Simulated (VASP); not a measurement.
Wanted: the native input for a VASP 6.6.1 run.

```yaml
Task: single point
Functional: PBE
Potentials_or_basis: VASP PAW PBE potentials, release 64 (Ge_d, S)
Cutoff: 500 eV
k_mesh: 2 × 2 × 2, shifted
Occupations: gaussian, width 0.01 eV
Spin: no spin polarisation
Dipole_correction: no
Further_INCAR_settings: LREAL = Auto; ALGO = Normal; EDIFF = 1e-06; NBANDS = 182
```

The structure of GeS lies in POSCAR:

```
GeS
1.0
    0.0000000000      7.3296401304     -4.4582437730
    0.0000000000     -7.3296401304     -4.4582437730
  -10.7854110842      0.0000000000      0.0000000000
Ge S
16 16
Direct
    0.1302420166      0.5052420166      0.1259667781
    0.3802420166      0.2552420166      0.1259667781
    0.8802420166      0.7552420166      0.1259667781
    0.6302420166      0.0052420166      0.1259667781
    0.1197579834      0.2447579834      0.8740332219
    0.3697579834      0.9947579834      0.8740332219
    0.8697579834      0.4947579834      0.8740332219
    0.6197579834      0.7447579834      0.8740332219
    0.0052420166      0.1302420166      0.3740332219
    0.2552420166      0.8802420166      0.3740332219
    0.7552420166      0.3802420166      0.3740332219
    0.5052420166      0.6302420166      0.3740332219
    0.2447579834      0.6197579834      0.6259667781
    0.4947579834      0.3697579834      0.6259667781
    0.9947579834      0.8697579834      0.6259667781
    0.7447579834      0.1197579834      0.6259667781
    0.0612165679      0.4362165679      0.3470718608
    0.3112165679      0.1862165679      0.3470718608
    0.8112165679      0.6862165679      0.3470718608
    0.5612165679      0.9362165679      0.3470718608
    0.1887834321      0.3137834321      0.6529281392
    0.4387834321      0.0637834321      0.6529281392
    0.9387834321      0.5637834321      0.6529281392
    0.6887834321      0.8137834321      0.6529281392
    0.4362165679      0.5612165679      0.1529281392
    0.6862165679      0.3112165679      0.1529281392
    0.1862165679      0.8112165679      0.1529281392
    0.9362165679      0.0612165679      0.1529281392
    0.8137834321      0.1887834321      0.8470718608
    0.0637834321      0.9387834321      0.8470718608
    0.5637834321      0.4387834321      0.8470718608
    0.3137834321      0.6887834321      0.8470718608
```

The input as run:

INCAR

```
SYSTEM = GeS
PREC = Accurate
ENCUT = 500
EDIFF = 1E-6
ISMEAR = 0
SIGMA = 0.01
LREAL = Auto
LASPH = .TRUE.
NELM = 120
ALGO = Normal
ISIF = 2
LWAVE = .FALSE.
LCHARG = .FALSE.
GGA = PE
NBANDS = 182
GGA_COMPAT = .FALSE.
```

KPOINTS

```
Automatic mesh
0
Gamma
  2 2 2
  0.5 0.5 0.5
```

Potentials or basis: VASP PAW PBE potentials, release 64 (Ge_d, S).

The run is started by

```sh
$ cat potpaw_PBE.64/Ge_d/POTCAR potpaw_PBE.64/S/POTCAR > POTCAR
$ mpirun -np 1 vasp_std > vasp.out
```

It gave:

* Pressure: -0.1 GPa
* Largest force: 0.031 eV/Å
* Band gap on the k mesh: 1.50 eV

Caveat: a shifted mesh leaves out Γ, where band edges can lie.

It took 14 min on 1 thread of Oxide Virtual Turin-like Processor, with other jobs on the host, peak memory 0.7 GiB.
